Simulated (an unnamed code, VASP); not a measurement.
## Two plane-wave programs on ZrN

INCAR

```
SYSTEM = ZrN
PREC = Accurate
ENCUT = 600
EDIFF = 1E-6
ISMEAR = 1
SIGMA = 0.05
LREAL = .False.
LASPH = .True.
NELM = 120
ALGO = Normal
ISIF = 2
LWAVE = .False.
LCHARG = .True.
GGA = B5
ALDAX = 1.0
AGGAX = 1.0
AGGAC = 1.0
ALDAC = 0.0
LELF = .True.
LVHAR = .True.
NBANDS = 16
GGA_COMPAT = .False.
```

KPOINTS

```
Automatic mesh
0
Gamma
  11 11 11
  0 0 0
```

POSCAR

```
ZrN
1.0
    0.0000000000      2.3000000000      2.3000000000
    2.3000000000      0.0000000000      2.3000000000
    2.3000000000      2.3000000000      0.0000000000
Zr N
1 1
Direct
    0.5000000000      0.5000000000      0.5000000000
    0.0000000000      0.0000000000      0.0000000000
```

Input for the unnamed code:

```yaml
crystal:
  lattice:
    - [0.0, 2.3, 2.3]
    - [2.3, 0.0, 2.3]
    - [2.3, 2.3, 0.0]
  atoms:
    - { symbol: Zr, position: [0.5, 0.5, 0.5] }
    - { symbol: "N", position: [0.0, 0.0, 0.0] }
kpoints:
  mp_grid:
    grid: [11, 11, 11]
    shift: [0.0, 0.0, 0.0]
hamiltonian:
  xc: blyp
scf:
  convergence:
    dr2_threshold: 1.0e-09
  occupations:
    method: cold
    width: 0.05
output:
  forces: true
  stress: true
```

Alike in both runs: task single point; functional BLYP; k mesh 11 × 11 × 11; no spin polarisation.

|  | VASP | unnamed code |
| --- | --- | --- |
| version | VASP 6.6.1 | unnamed code |
| potentials or method | VASP PAW PBE potentials, release 64 (Zr_sv, N), cutoff 600 eV | plane waves, PAW |
| occupations | methfessel-paxton of order 1, width 0.05 eV | cold, width 0.05 eV |
| valence electrons in the cell | 17 | 17 |

```tsv
	VASP	unnamed code	unnamed code less VASP
pressure (GPa)	8.0	7.5	-0.47
```

VASP's potentials were made for PBE, not for BLYP. The unnamed code's warnings: stress scf threshold loose.
